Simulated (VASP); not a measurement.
A run of VASP 6.6.1:

Contents of POSCAR:

```
NbP
1.0
   -1.6662566433      1.6662566433      5.7129789652
    1.6662566433     -1.6662566433      5.7129789652
    1.6662566433      1.6662566433     -5.7129789652
Nb P
2 2
Direct
    0.4998781512      0.4998781512      0.0000000000
    0.2498781512      0.7498781512      0.5000000000
    0.0827504188      0.0827504188      0.0000000000
    0.8327504188      0.3327504188      0.5000000000
```

File INCAR.step1:

```
SYSTEM = NbP
ALGO = Normal
EDIFF = 1E-5
ENCUT = 550
GGA = PE
GGA_COMPAT = .False.
ISMEAR = 0
LASPH = .True.
LCHARG = .False.
LREAL = .False.
LWAVE = .True.
NBANDS = 26
NELM = 120
PREC = Accurate
SIGMA = 0.05
```

Contents of INCAR.step2:

```
SYSTEM = NbP
ALGO = Normal
EDIFF = 1E-6
ENCUT = 550
GGA_COMPAT = .False.
ISIF = 2
ISMEAR = 0
ISTART = 1
IVDW = 13
LASPH = .True.
LCHARG = .False.
LMIXTAU = .True.
LREAL = .False.
LWAVE = .False.
METAGGA = R2SCAN
NBANDS = 26
NELM = 120
PREC = Accurate
SIGMA = 0.05
VDW_A1 = 0.51559235
VDW_A2 = 5.77342911
VDW_S6 = 1.0
VDW_S8 = 0.6018749
```

The input KPOINTS:

```
k-points
0
Gamma
  10 10 10
  0 0 0
```

Potentials or basis: VASP PAW PBE potentials, release 64 (Nb_sv, P).

Launch:

```bash
$ cat potpaw_PBE.64/Nb_sv/POTCAR potpaw_PBE.64/P/POTCAR > POTCAR
$ cp INCAR.step1 INCAR
$ mpirun -np 1 vasp_std > vasp.out
$ cp INCAR.step2 INCAR
$ mpirun -np 1 vasp_std > vasp.out
```

Hardware: 1 thread of Oxide Virtual Turin-like Processor (shared host).

Question: Estimate the wall time of this run.

Answer: Wall time 46 min on 1 thread of Oxide Virtual Turin-like Processor (shared host), peak memory 0.41 GiB. Counts: k points 102.
